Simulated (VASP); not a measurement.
A run of VASP 6.6.1 is set up as follows.

Contents of INCAR:

```
SYSTEM = Al16N16O
  PREC = Accurate
  ENCUT = 520
  EDIFF = 1E-6
  ISMEAR = -1
  SIGMA = 0.01
  LREAL = Auto
  LASPH = .True.
  NELM = 120
  ALGO = Normal
  ISIF = 2
  LWAVE = .False.
  LCHARG = .False.
  GGA = CA
  NELECT = 136.0
  NBANDS = 89
  GGA_COMPAT = .False.
```

KPOINTS

```
Automatic mesh
0
Gamma
  1 1 1
  0.25 0.25 0.25
```

File POSCAR:

```
Al16N16O
1.0
    6.2595139100      0.0000000600      0.0000000000
   -3.1297570100      5.4208980300      0.0000000000
    0.0000000000      0.0000000000     10.0348065900
Al N O
16 16 1
Direct
    0.3246134100      0.1627397100      0.2487587300
    0.1669937600      0.3337727000      0.5028084900
    0.3391519400      0.1688704700      0.7488753100
    0.1566268900      0.3111184300      1.0081172900
    0.3342421200      0.6673707700      0.2667010900
    0.1669938900      0.8343262500      0.5028035800
    0.3348100700      0.6668753300      0.7606904100
    0.1566013300      0.8449556700      1.0071851700
    0.8367850600      0.1649122100      0.2501786400
    0.6670206600      0.3346764400      0.4967103900
    0.8328109800      0.1690222300      0.7493264900
    0.6677375100      0.3338520300      0.9965073000
    0.8387742500      0.6768719100      0.2486897000
    0.6678673600      0.8347720700      0.5027543000
    0.8326494100      0.6625583600      0.7488613300
    0.6906357200      0.8450233800      1.0081654100
    0.3315690700      0.1678900900      0.4424139000
    0.1772918200      0.3526040600      0.2093316700
    0.3534408200      0.1789735100      0.9299444200
    0.1694936200      0.3328237200      0.6911396300
    0.3329134300      0.6686556100      0.4539778200
    0.1780741100      0.8236843400      0.2072656000
    0.3331284800      0.6686470500      0.9487150900
    0.1694324500      0.8318293000      0.6906634100
    0.8329589000      0.1689186200      0.4432534600
    0.6678810300      0.3335210700      0.1915598500
    0.8246422100      0.1764673100      0.9314801600
    0.6693229200      0.3323685500      0.6819049900
    0.8333167000      0.6699752400      0.4422945900
    0.6489924800      0.8241525200      0.2092107900
    0.8229559500      0.6481613900      0.9299484500
    0.6687751300      0.8323707500      0.6910432300
    0.0021420900     -0.0004260900      0.0736454900
```

Potentials or basis: VASP PAW LDA potentials, release 64 (Al, N, O).

Run with:

```sh
$ cat potpaw_LDA.64/Al/POTCAR potpaw_LDA.64/N/POTCAR potpaw_LDA.64/O/POTCAR > POTCAR
$ mpirun -np 1 vasp_std > vasp.out
```

**Question.** What does it give for the largest force?

**Answer.** 0.242 eV/Å.

Forces on the atoms (eV/Å):
```
Al   0.117 -0.066  0.019
Al  -0.102  0.084  0.036
Al   0.102 -0.041  0.001
Al  -0.067 -0.142  0.069
Al   0.056 -0.030 -0.002
Al  -0.112  0.066  0.000
Al   0.102 -0.059 -0.002
Al  -0.153  0.102  0.042
Al   0.165 -0.108 -0.026
Al  -0.134  0.068  0.032
Al   0.098 -0.063  0.097
Al  -0.070  0.036 -0.050
Al   0.123 -0.068  0.019
Al  -0.134  0.051  0.035
Al   0.083 -0.072  0.005
Al   0.084  0.119  0.064
N    0.183 -0.085  0.020
N   -0.163 -0.038 -0.106
N    0.052 -0.119  0.110
N   -0.180  0.090 -0.065
N    0.178 -0.100 -0.054
N   -0.121  0.054  0.144
N    0.135 -0.086 -0.073
N   -0.169  0.114  0.045
N    0.195 -0.124 -0.071
N   -0.164  0.103 -0.004
N    0.061 -0.014 -0.147
N   -0.160  0.092 -0.008
N    0.194 -0.114  0.030
N   -0.059  0.175 -0.092
N    0.111  0.015  0.111
N   -0.155  0.099 -0.052
O   -0.098  0.060 -0.129
```

Caveat: the k points lie up to 0.58 Å⁻¹ apart; the cell carries a net charge on a neutralising background, which shifts energy and pressure.

The LDA single point behind this (33 atoms in its input) needed 6.9 min of wall time on one MPI rank of Intel Xeon (Emerald Rapids). The host was shared with other jobs.
